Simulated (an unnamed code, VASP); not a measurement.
# Two plane-wave programs on Li2Zn3S

```
CELL_PARAMETERS angstrom
5.01025 0.00000 0.00000
-2.50513 4.33901 0.00000
0.00000 0.00000 4.07032
ATOMIC_POSITIONS crystal
Li 0.33333 0.66667 0.00000
Li 0.66667 0.33333 0.00000
Zn 0.50000 0.00000 0.50000
Zn 0.50000 0.50000 0.50000
Zn 0.00000 0.50000 0.50000
S 0.00000 0.00000 0.00000
```

Change from the starting cell: species swapped into the LaAl2Ag3 type (P6/mmm, No. 191).

Alike in both runs: task relaxation of cell and atoms; functional PBE; k mesh 6 × 6 × 4; occupations gaussian, width 0.1 eV; no spin polarisation.

|  | VASP | unnamed code |
| --- | --- | --- |
| version | VASP 6.6.1 | unnamed code |
| potentials or method | VASP PAW PBE potentials, release 64 (Li_sv, Zn, S) | scalar-relativistic, plane waves, PAW |
| plane-wave cutoff (eV) | 750 | 420 |
| valence electrons in the cell | 48 | 48 |

|  | VASP | unnamed code | unnamed code less VASP |
| --- | --- | --- | --- |
| gap on the k mesh at the Fermi level, each at its own relaxed structure (eV) | none | none | - |
| relaxed volume (Å³/atom) | 17.79 | 17.97 | +0.172 |
| relaxed length of the cell vector where the two differ most in proportion (Å) | 5.292 | 5.342 | +0.0492 |

A gap of «none» marks a metal or a gap that the smearing closes.

The k mesh is coarse, so the values compare programs but aren't converged. Noted on VASP's run: the volume moved by over 15 %.

Wall times: PBE cell relaxation in the unnamed code, 46 s on one thread of Arm Neoverse V2. The times give a sense of scale, and aren't a controlled comparison. The hosts were shared with other jobs. The unnamed code was a development build.
